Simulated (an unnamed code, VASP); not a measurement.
**One calculation of BN, two programs**

```
B N
1.0
     2.61417    0.00000    0.00000
     0.00000    6.89842    0.00000
     0.00000    0.00000    4.28929
B N
4 4
Direct
  0.50000 0.00000 0.50158
  0.50000 0.50000 0.00158
  0.00000 0.00000 0.00158
  0.00000 0.50000 0.50158
  0.50000 0.00000 0.16512
  0.50000 0.50000 0.66512
  0.00000 0.00000 0.66512
  0.00000 0.50000 0.16512
```

Alike in both runs: task single point; functional r2SCAN; k mesh 10 × 4 × 6; occupations gaussian, width 0.02 eV; no spin polarisation.

|  | VASP | unnamed code |
| --- | --- | --- |
| version | VASP 6.6.1 | unnamed code |
| potentials or method | VASP PAW PBE potentials, release 64 (B, N) | scalar-relativistic, plane waves, PAW |
| plane-wave cutoff (eV) | 660 | 500 |
| valence electrons in the cell | 32 | 32 |

```csv
,VASP,unnamed code,unnamed code less VASP
gap on the k mesh at the Fermi level (eV),4.36,4.33,-0.025
least direct gap on the mesh (eV),4.56,4.53,-0.036
pressure (GPa),-10.9,-11.3,-0.37
"traceless stress, the component that is largest in VASP (GPa)",-22.24,-22.52,-0.278
rms of the force components (eV/Å),0.003,0.000,-0.0028
```

VASP's potentials were made for PBE, not for r2SCAN. Atom by atom the forces differ by 0.003 eV/Å (rms over components). With one functional, cell and mesh, what is left measures potentials, basis and numerics.

Time and hardware:

- unnamed code: 48 s of wall time on 1 thread of an Intel Xeon Platinum 8375C (Ice Lake), started by `dft run input.yaml --threads 1 --pin off --max-ram 2560MiB --backend cpu --events-out ev --progress --plain --runs-dir out`.

Each run was timed once on a host shared with other jobs, which can slow it. A time includes anything else that the run computed. The unnamed code was a development build.
